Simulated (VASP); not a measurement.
# AlGaN2 (Cm) in VASP: notebook

The runs below take AlGaN2 through single point, with PBE.

All numbers are computed with VASP 6.6.1; they aren't measurements. Logs are shortened: lines on timing, memory, paths and dates and some standing lists are left out, and cuts for length are marked.

## (1) The cell of the first run

Symmetry: Cm, No. 8, monoclinic system. Conventional cell: a = 11.539 Å, b = 3.151 Å, c = 5.457 Å, α = 90.00°, β = 118.22°, γ = 90.00°. Within 2.5 Å of Al (site symmetry m) lie 4 N at 1.92 Å. Within 2.5 Å of Al (site symmetry m) lie 4 N at 1.92 Å. Within 2.5 Å of Ga (site symmetry m) lie 4 N at 1.92 Å. Within 2.5 Å of Ga (site symmetry m) lie 4 N at 1.92 Å. N (site symmetry m) has 2 Al at 1.92 Å and 2 Ga at 1.92 Å within 2.5 Å. N (site symmetry m) has 2 Ga at 1.92 Å and 2 Al at 1.92 Å within 2.5 Å. N (site symmetry m) has 3 Al at 1.92 Å and 1 Ga at 1.92 Å within 2.5 Å. Within 2.5 Å of N (site symmetry m) lie 3 Ga at 1.92 Å and 1 Al at 1.92 Å.

## (2) Single point, PBE

INCAR reads:

```
SYSTEM = AlGaN2
  PREC = Accurate
  ENCUT = 600
  EDIFF = 1E-6
  ISMEAR = 0
  SIGMA = 0.1
  LREAL = .False.
  LASPH = .True.
  NELM = 120
  ALGO = Normal
  ISIF = 2
  LWAVE = .False.
  LCHARG = .True.
  GGA = PE
  LELF = .True.
  LVHAR = .True.
  NBANDS = 36
  GGA_COMPAT = .False.
```

KPOINTS reads:

```
regular mesh
0
Gamma
  6 6 6
  0 0 0
```

POSCAR reads:

```
AlGaN2
1.0
   -3.1505000000      0.0000000000      0.0000000000
    0.0000000000      5.4568260692      0.0000000000
    1.5752500000     -2.7284130346     -5.0835000000
Al Ga N
2 2 4
Direct
    0.0000000000      0.3333333300      0.0000000000
    0.7500000000      0.4166666700      0.5000000000
    0.5000000000      0.8333333300      0.0000000000
    0.2500000000      0.9166666700      0.5000000000
    0.8115000000      0.1448333300      0.6230000000
    0.3115000000      0.6448333300      0.6230000000
    0.5615000000      0.2281666700      0.1230000000
    0.0615000000      0.7281666700      0.1230000000
```

Potentials or basis: VASP PAW PBE potentials, release 64 (Al, Ga_d, N).

Started as:

```sh
cat potpaw_PBE.64/Al/POTCAR potpaw_PBE.64/Ga_d/POTCAR potpaw_PBE.64/N/POTCAR > POTCAR
mpirun -np 1 vasp_std > vasp.out
```

OUTCAR:

```text
SYSTEM = AlGaN2
   PREC = Accurate
   ENCUT = 600
   EDIFF = 1E-6
   ISMEAR = 0
   LREAL = .False.
   LASPH = .True.
   NELM = 120
   ISIF = 2
   GGA = PE

 ion  position               nearest neighbor table
   1  0.000  0.333  0.000-   5 1.92   7 1.92   7 1.92   8 1.92   2 3.13   2 3.13   4 3.13   4 3.13
                             4 3.13   2 3.13
   2  0.750  0.417  0.500-   7 1.92   6 1.92   6 1.92   5 1.92   3 3.13   3 3.13   1 3.13   1 3.13
                             3 3.13   1 3.13
   3  0.500  0.833  0.000-   6 1.92   8 1.92   8 1.92   7 1.92   2 3.13   2 3.13   2 3.13
   4  0.250  0.917  0.500-   8 1.92   5 1.92   5 1.92   6 1.92   1 3.13   1 3.13   1 3.13
   5  0.812  0.145  0.623-   1 1.92   4 1.92   4 1.92   2 1.92
   6  0.312  0.645  0.623-   3 1.92   2 1.92   2 1.92   4 1.92
   7  0.562  0.228  0.123-   2 1.92   1 1.92   1 1.92   3 1.92
   8  0.062  0.728  0.123-   4 1.92   3 1.92   3 1.92   1 1.92

  LATTYP: Found a body centered orthorhombic cell.
 ALAT       =     3.1505000000
 B/A-ratio  =     1.7320508076
 C/A-ratio  =     3.2271068084

  Lattice vectors:

 A1 = (  -1.5752500000,   2.7284130346,   5.0835000000)
 A2 = (   1.5752500000,  -2.7284130346,   5.0835000000)
 A3 = (   1.5752500000,   2.7284130346,  -5.0835000000)

Analysis of symmetry for initial positions (statically):
=====================================================================
 Subroutine PRICEL returns:
 Original cell was already a primitive cell.

 Routine SETGRP: Setting up the symmetry group for a
 body centered orthorhombic supercell.

 Subroutine GETGRP returns: Found  2 space group operations
 (whereof  2 operations were pure point group operations)
 out of a pool of  8 trial point group operations.

The static configuration has the point symmetry C_1h.

Analysis of symmetry for dynamics (positions and initial velocities):
=====================================================================
 Subroutine PRICEL returns:
 Original cell was already a primitive cell.

 Routine SETGRP: Setting up the symmetry group for a
 body centered orthorhombic supercell.

 Subroutine GETGRP returns: Found  2 space group operations
 (whereof  2 operations were pure point group operations)
 out of a pool of  8 trial point group operations.

The dynamic configuration has the point symmetry C_1h.

 Subroutine INISYM returns: Found  2 space group operations
 (whereof  2 operations are pure point group operations),
 and found     1 'primitive' translations

[... 106 lines left out ...]
   EDIFF  = 0.1E-05   stopping-criterion for ELM
   LREAL  =      F    real-space projection
   EDIFFG = 0.1E-04   stopping-criterion for IOM
   NSW    =      0    number of steps for IOM
   IBRION =     -1    ionic relax: 0-MD 1-quasi-New 2-CG
   NFREE  =      0    steps in history (QN), initial steepest desc. (CG)
   ISIF   =      2    stress and relaxation
   ISYM   =      2    0-nonsym 1-usesym 2-fastsym
   POTIM  = 0.5000    time-step for ionic-motion
   TEBEG  =    0.0;   TEEND  =   0.0 temperature during run
   PSTRESS=    0.0 pullay stress
   NELECT =      52.0000    total number of electrons
   NUPDOWN=      -1.0000    fix difference up-down
   EMIN   =  10.00;   EMAX   =-10.00  energy-range for DOS
   EFERMI =   0.00;   METHOD = LEGACY
   ISMEAR =     0;   SIGMA  =   0.10  broadening in eV -4-tet -1-fermi 0-gaus
   EFERMI_NEDOS =   21; number of points for ismear=-14 and -15
   IALGO  =     38    algorithm
   IMIX   =      4    mixing-type and parameters
     AMIX     =   0.40;   BMIX     =  1.00
     AMIX_MAG =   1.60;   BMIX_MAG =  1.00
  volume/ion in A,a.u.               =      10.92        73.72
  Fermi-wavevector in a.u.,A,eV,Ry     =   1.376940  2.602040 25.796167  1.895965
  Thomas-Fermi vector in A             =   2.502139
   LORBIT       =      0    0 simple, 1 ext, 2 COOP (PROOUT), +10 PAW based schemes
   GGA     = PE    functional components
   LHFCALC =     F    Hartree Fock is set to
   AEXX    =    0.0000 exact exchange contribution
   IVDW    =     0    specifies the selected vdW correction
   LEPSILON=     F    determine dielectric tensor
   LRPA    =     F    only Hartree local field effects (RPA)
 non-spin polarized calculation
 Gauss-broadening in eV      SIGMA  =   0.10
  energy-cutoff  :      600.00
  volume of cell :       87.39
 maximum number of plane-waves:      2933
 NGX is ok and might be reduce to    28
   NGX = 13   NGY = 21   NGZ = 23

 number of electron      52.0000006 magnetization

 Free energy of the ion-electron system (eV)
  ---------------------------------------------------
  ext. energy  EPLUGINS =         0.00000000
  ---------------------------------------------------
  free energy    TOTEN  =       -53.91001742 eV

  energy without entropy =      -53.91001742  energy(sigma->0) =      -53.91001742

 E-fermi :   6.1637     XC(G=0): -11.3127

 val. band max:        5.7502455604   @ k =   0.0000   0.0000   0.0000
 cond. band min:       8.7335430212   @ k =   0.0000   0.0000   0.0000
 fundamental gap:      2.9832974609
 Fermi energy:         6.1637173457

 k-point     1 :       0.0000    0.0000    0.0000
  band No.  band energies     occupation
      1      -9.9006      2.00000
      2      -8.8084      2.00000
      3      -8.5223      2.00000
      4      -8.2591      2.00000
      5      -7.2996      2.00000
      6      -7.2530      2.00000
[... 925 lines left out ...]
     35      15.6468      0.00000
     36      15.9160      0.00000

 [... further k-points ...]
[... 5 lines left out ...]
  --------------------------------------------------------------------------------------
  -------------------------------------------------------------------------------------
  Total        2.2671399      2.1354588      3.5433662      0.0000000      0.0436027      0.0000000
  in kB       41.5629611     39.1488813     64.9597282      0.0000000      0.7993589      0.0000000
  external PRESSURE =      48.5571902 kB  Pullay stress =       0.0000000 kB

 VOLUME and BASIS-vectors are now :
 -----------------------------------------------------------------------------
  energy-cutoff  :      600.00
  volume of cell :       87.39
      direct lattice vectors                 reciprocal lattice vectors
    -3.150500000  0.000000000  0.000000000    -0.317409935  0.000000000 -0.098357431
     0.000000000  5.456826069  0.000000000     0.000000000  0.183256711 -0.098357431
     1.575250000 -2.728413035 -5.083500000     0.000000000  0.000000000 -0.196714862

 POSITION                                       TOTAL-FORCE (eV/Angst)
 -----------------------------------------------------------------------------------
      0.00000      1.81894      0.00000         0.000000     -0.072391     -0.165944
     -1.57525      0.90947     -2.54175        -0.000000     -0.005090     -0.125070
     -1.57525      4.54736      0.00000         0.000000      0.044000     -0.108152
      0.00000      3.63788     -2.54175         0.000000      0.017353     -0.143913
     -1.57525     -0.90947     -3.16702         0.000000      1.005553     -0.608354
     -0.00000      1.81894     -3.16702        -0.000000     -1.008048      0.882605
     -1.57525      0.90947     -0.62527         0.000000      1.022025     -0.239266
     -0.00000      3.63788     -0.62527         0.000000     -1.003402      0.508094
 -----------------------------------------------------------------------------------
    total drift:                                0.000003     -0.000221     -0.000321

  FREE ENERGIE OF THE ION-ELECTRON SYSTEM (eV)
  ---------------------------------------------------
  free  energy   TOTEN  =       -53.9100174212 eV

  energy  without entropy=      -53.9100174212  energy(sigma->0) =      -53.91001742
```

OSZICAR:

```text
N       E                     dE             d eps       ncg     rms          rms(c)
DAV:   1     0.533677621940E+03    0.53368E+03   -0.25871E+04  5432   0.239E+03
DAV:   2     0.333860054455E+02   -0.50029E+03   -0.46511E+03  5280   0.603E+02
DAV:   3    -0.569924263241E+02   -0.90378E+02   -0.88251E+02  5540   0.185E+02
DAV:   4    -0.626240991323E+02   -0.56317E+01   -0.55795E+01  6812   0.494E+01
DAV:   5    -0.627719995127E+02   -0.14790E+00   -0.14734E+00  6264   0.782E+00    0.163E+01
DAV:   6    -0.536751642640E+02    0.90968E+01   -0.26124E+01  8152   0.585E+01    0.479E+00
DAV:   7    -0.539488273861E+02   -0.27366E+00   -0.39786E+00  5664   0.128E+01    0.402E+00
DAV:   8    -0.539538885570E+02   -0.50612E-02   -0.52398E-01  7168   0.938E+00    0.117E+00
DAV:   9    -0.539089523374E+02    0.44936E-01   -0.16634E-01  8144   0.611E+00    0.450E-01
DAV:  10    -0.539096521020E+02   -0.69976E-03   -0.17633E-02  5620   0.856E-01    0.167E-01
DAV:  11    -0.539099932899E+02   -0.34119E-03   -0.13810E-03  8552   0.494E-01    0.280E-02
DAV:  12    -0.539100108842E+02   -0.17594E-04   -0.22308E-04  6232   0.192E-01    0.173E-02
DAV:  13    -0.539100158025E+02   -0.49182E-05   -0.25618E-05  6752   0.533E-02    0.992E-03
DAV:  14    -0.539100173689E+02   -0.15665E-05   -0.38110E-06  5328   0.449E-02    0.431E-03
DAV:  15    -0.539100174212E+02   -0.52296E-07   -0.14969E-06  4280   0.166E-02
   1 F= -.53910017E+02 E0= -.53910017E+02  d E =-.102421E-10
```

Run time: 7.2 min. Hardware: 1 thread of Oxide Virtual Turin-like, shared host; peak memory 0.36 GiB.

What came out:

* Free energy: -53.9100 eV
* Pressure: 4.9 GPa
* Largest force: 1.340 eV/Å
* Band gap on the k mesh: 2.98 eV

Forces in eV/Å, atoms in the order of the input:
```
Al   0.000 -0.072 -0.166
Al   0.000 -0.005 -0.125
Ga   0.000  0.044 -0.108
Ga   0.000  0.017 -0.144
N    0.000  1.006 -0.608
N    0.000 -1.008  0.883
N    0.000  1.022 -0.239
N    0.000 -1.003  0.508
```

Levels at points of the mesh, in eV from the valence-band top:
```csv
k point,band 24,band 25,band 26,band 27,band 28,band 29
"(0.00, 0.00, 0.00)",-0.08,-0.04,0.00,2.98,4.69,4.95
"(0.50, 0.00, 0.00)",-2.25,-1.26,-1.13,6.00,6.11,6.72
"(0.00, 0.50, 0.00)",-0.88,-0.50,-0.41,5.08,5.32,6.72
"(0.00, 0.50, 0.50)",-0.73,-0.66,-0.52,5.02,5.44,6.60
"(0.50, 0.50, 0.00)",-1.62,-1.60,-0.81,4.73,4.84,5.49
"(0.00, 0.00, 0.50)",-0.51,-0.50,-0.40,4.99,5.21,5.75
```

Caveat: the cell stands under pressure; forces of over 1 eV/Å act on the atoms, so gaps and moduli don't describe the material at rest.

## (3) Single point, PBE

This run uses another cell than the first one, of 11.19 Å³/atom.

INCAR reads:

```
PREC = Accurate
ENCUT = 600
EDIFF = 1E-6
ISMEAR = 0
SIGMA = 0.1
LREAL = False
LASPH = True
NELM = 120
ALGO = Normal
ISIF = 2
LWAVE = False
LCHARG = False
GGA = PE
NBANDS = 36
GGA_COMPAT = False
```

KPOINTS reads:

```
Automatic mesh
0
Gamma
  6 6 6
```

POSCAR reads:

```
AlGaN2
1.0
   -3.1757582305      0.0000000000      0.0000000000
    0.0000000000      5.4891876746      0.0022122101
    1.5878791152     -2.7466547001     -5.1371292287
Al Ga N
2 2 4
Direct
    0.0019977659      0.3342471271      0.0039955317
    0.7495241696      0.4155176714      0.4990483391
    0.4987574135      0.8319848655     -0.0024851730
    0.2512831691      0.9194848479      0.5025663382
    0.8153537686      0.1566075875      0.6307075373
    0.3067492360      0.6323749177      0.6134984721
    0.5621861348      0.2351741804      0.1243722696
    0.0601483425      0.7206088027      0.1202966851
```

Potentials or basis: VASP PAW PBE potentials, release 64 (Al, Ga_d, N).

Started as:

```sh
cat potpaw_PBE.64/Al/POTCAR potpaw_PBE.64/Ga_d/POTCAR potpaw_PBE.64/N/POTCAR > POTCAR
mpirun -np 1 vasp_std > vasp.out
```

Wall time 6.5 min (1 thread of Oxide Virtual Turin-like, shared host); peak memory 0.36 GiB.

Results (log left out):

```yaml
Free_energy: -54.0607 eV
Pressure: -0.1 GPa
Largest_force: 0.025 eV/Å
Band_gap_on_the_k_mesh: 2.77 eV
```

Forces on the atoms (eV/Å):
```
Al   0.000  0.021  0.014
Al   0.000 -0.007  0.011
Ga   0.000 -0.005 -0.005
Ga   0.000  0.004  0.007
N    0.000  0.002 -0.024
N    0.000 -0.008  0.008
N    0.000  0.004 -0.017
N    0.000 -0.012  0.007
```

Stress tensor (GPa, compression positive):
```
-0.30  0.00  0.00
 0.00 -0.12 -0.08
 0.00 -0.08  0.00
```

Levels at points of the mesh, in eV from the valence-band top:
| k point | band 23 | band 24 | band 25 | band 26 | band 27 | band 28 | band 29 | band 30 |
| --- | --- | --- | --- | --- | --- | --- | --- | --- |
| (0.00, 0.00, 0.00) | -0.87 | -0.15 | -0.07 | 0.00 | 2.77 | 4.54 | 4.93 | 5.34 |
| (0.50, 0.00, 0.00) | -2.28 | -2.23 | -1.26 | -1.04 | 5.94 | 6.03 | 6.43 | 6.78 |
| (0.00, 0.50, 0.00) | -1.07 | -0.93 | -0.49 | -0.41 | 4.93 | 5.21 | 6.57 | 6.85 |
| (0.50, 0.50, 0.00) | -1.62 | -1.58 | -1.56 | -0.82 | 4.67 | 4.72 | 5.30 | 5.77 |
| (0.00, 0.00, 0.50) | -0.53 | -0.52 | -0.52 | -0.36 | 4.83 | 4.90 | 5.61 | 5.85 |
| (0.00, 0.50, 0.50) | -0.87 | -0.72 | -0.66 | -0.54 | 4.85 | 5.19 | 6.44 | 6.95 |

## (4) Single point, PBE

This run uses another cell than the first one, of 11.20 Å³/atom.

INCAR reads:

```
ALGO = Normal
EDIFF = 1E-6
ENCUT = 600
GGA = PE
GGA_COMPAT = F
ISIF = 2
ISMEAR = 0
LASPH = T
LCHARG = T
LELF = T
LREAL = F
LVHAR = T
LWAVE = F
NBANDS = 36
NELM = 120
PREC = Accurate
SIGMA = 0.02
```

KPOINTS reads:

```
k-points
0
Gamma
  8 6 8
```

POSCAR reads:

```
AlGaN2
1.0
   -3.1738051938      0.0000000000      0.0000000000
    0.0000000000      5.4908139472      0.0000241704
    1.5869025969     -2.7454197006     -5.1397105515
Al Ga N
2 2 4
Direct
    0.0019423898      0.3344317872      0.0038847796
    0.7494568245      0.4153138008      0.4989136491
    0.4987002221      0.8320883070     -0.0025995557
    0.2512086756      0.9193617420      0.5024173513
    0.8154532953      0.1565928528      0.6309065905
    0.3067903174      0.6324696489      0.6135806348
    0.5622801509      0.2351257254      0.1245603018
    0.0601681244      0.7206161360      0.1203362488
```

Started as:

```sh
cat potpaw_PBE.64/Al/POTCAR potpaw_PBE.64/Ga_d/POTCAR potpaw_PBE.64/N/POTCAR > POTCAR
mpirun -np 1 vasp_std > vasp.out
```

It took 13 min on 1 thread of Oxide Virtual Turin-like, shared host; peak memory 0.47 GiB.

Results (log left out):

| Quantity | Value |
| --- | --- |
| Free energy | -54.0626 eV |
| Pressure | -0.2 GPa |
| Largest force | 0.018 eV/Å |
| Band gap on the k mesh | 2.77 eV |

Forces in eV/Å, atoms in the order of the input:
```
Al   0.000  0.001  0.001
Al   0.000  0.000  0.000
Ga   0.000 -0.004 -0.002
Ga   0.000  0.000  0.001
N    0.000  0.013 -0.010
N    0.000 -0.014  0.011
N    0.000  0.015 -0.006
N    0.000 -0.012  0.005
```

Levels at points of the mesh, in eV from the valence-band top:
| k point | band 24 | band 25 | band 26 | band 27 | band 28 | band 29 |
| --- | --- | --- | --- | --- | --- | --- |
| (0.00, 0.00, 0.00) | -0.15 | -0.06 | 0.00 | 2.77 | 4.55 | 4.93 |
| (0.50, 0.00, 0.00) | -2.22 | -1.26 | -1.04 | 5.93 | 6.03 | 6.43 |
| (0.00, 0.50, 0.00) | -0.91 | -0.49 | -0.41 | 4.93 | 5.21 | 6.57 |
| (0.50, 0.50, 0.00) | -1.58 | -1.55 | -0.82 | 4.67 | 4.72 | 5.31 |
| (0.00, 0.00, 0.50) | -0.52 | -0.50 | -0.35 | 4.84 | 4.91 | 5.62 |
| (0.00, 0.50, 0.50) | -0.70 | -0.66 | -0.53 | 4.85 | 5.20 | 6.45 |

A k mesh can miss the band edges.

## (5) The runs side by side

```csv
cell,k mesh,smearing,gap on the mesh (eV),pressure (GPa),largest force (eV/Å)
"a = 3.151, b = 5.457, c = 5.981 Å, angles 117.1, 105.3, 90.0°, 8 atoms, atomic positions A",6 × 6 × 6,gaussian 0.1 eV,2.98,4.9,1.34
"a = 3.176, b = 5.489, c = 6.038 Å, angles 117.1, 105.2, 90.0°, 8 atoms, atomic positions B",6 × 6 × 6,gaussian 0.1 eV,2.77,-0.1,0.02
"a = 3.174, b = 5.491, c = 6.039 Å, angles 117.0, 105.2, 90.0°, 8 atoms, atomic positions C",8 × 6 × 8,gaussian 0.02 eV,2.77,-0.2,0.02
```

Alike in all rows: task single point; level PBE; potentials or basis VASP PAW PBE potentials, release 64 (Al, Ga_d, N); no spin polarisation; cutoff (eV) 600.

Caveats: the cell stands under pressure (at least some runs); forces of over 1 eV/Å act on the atoms, so gaps and moduli don't describe the material at rest (at least some runs).

Total energies depend on the potentials used, so only differences within one code and one set of settings carry meaning.
